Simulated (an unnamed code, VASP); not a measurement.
## Two plane-wave programs on In3As

The input INCAR:

```
SYSTEM = In3As
ALGO     = Fast           ! electronic algorithm
EDIFF    = 1E-7           ! SCF threshold, eV
ENCUT    = 520            ! plane-wave cutoff, eV
GGA      = PE             ! functional
ISIF     = 2              ! what is computed and relaxed
ISMEAR   = 0              ! smearing method
IVDW     = 12             ! dispersion correction
LASPH    = .True.         ! aspherical terms in the spheres
LCHARG   = .False.        ! write CHGCAR
LREAL    = .False.        ! projectors in reciprocal space
LWAVE    = .False.        ! write WAVECAR
NBANDS   = 30             ! bands
NELM     = 80             ! most SCF steps
PREC     = Accurate       ! precision mode
SIGMA    = 0.15           ! smearing width, eV
```

Contents of KPOINTS:

```
k-points
0
Gamma
  12 12 12
  0 0 0
```

POSCAR

```
In3As
1.0
    4.8583233396      0.0000000000      0.0000000000
    0.0000000000      4.8583233396      0.0000000000
    0.0000000000      0.0000000000      4.1295748387
In As
3 1
Direct
    0.0000000000      0.5000000000      0.5000000000
    0.5000000000      0.0000000000      0.5000000000
    0.5000000000      0.5000000000      0.0000000000
    0.0000000000      0.0000000000      0.0000000000
```

Input for the unnamed code:

```yaml
crystal:
  lattice:
    - [4.8583233396, 0.0, 0.0]
    - [0.0, 4.8583233396, 0.0]
    - [0.0, 0.0, 4.1295748387]
  atoms:
    - { symbol: In, position: [0.0, 0.5, 0.5] }
    - { symbol: In, position: [0.5, 0.0, 0.5] }
    - { symbol: In, position: [0.5, 0.5, 0.0] }
    - { symbol: As, position: [0.0, 0.0, 0.0] }
basis:
  ecutwfc: 420
kpoints:
  mp_grid: { grid: [12, 12, 12] }
hamiltonian:
  xc: pbe
  dispersion: d3bj
scf:
  occupations: { method: gaussian, width: 0.15 }
output:
  forces: true
  stress: true
  eigenvalues: true
```

Alike in both runs: task single point; functional PBE; dispersion D3(BJ); k mesh 12 × 12 × 12; occupations gaussian, width 0.15 eV; no spin polarisation.

```csv
,VASP,unnamed code
version,VASP 6.6.1,unnamed code
potentials or method,"VASP PAW PBE potentials, release 64 (In_d, As)","scalar-relativistic, plane waves, PAW"
plane-wave cutoff (eV),520,420
valence electrons in the cell,44,54
```

```tsv
	VASP	unnamed code	unnamed code less VASP
gap on the k mesh at the Fermi level (eV)	none	none	-
pressure (GPa)	-0.3	-0.3	0.00
```

A gap of «none» marks a metal or a gap that the smearing closes. VASP's potentials hold 44 valence electrons a cell and the unnamed code's 54, so a difference there can come from the potentials and not from the codes.

How long it took:

|  | unnamed code | VASP |
| --- | --- | --- |
| wall time | 21 s | not given |
| run on | 1 thread | 1 core |
| processor | Intel Xeon 6975P-C (Granite Rapids) | Intel Xeon 6975P-C (Granite Rapids) |
| launch command | `dft run input.yaml --threads 1 --pin off --max-ram 2560MiB --backend cpu --events-out ev --progress --plain --runs-dir out` | `mpirun -np 1 vasp_std > vasp.out` |

Each time is that of a single run on a shared host, so it is rough. A time includes anything else that the run computed. The unnamed code was a development build. These times show the scale of the cost.
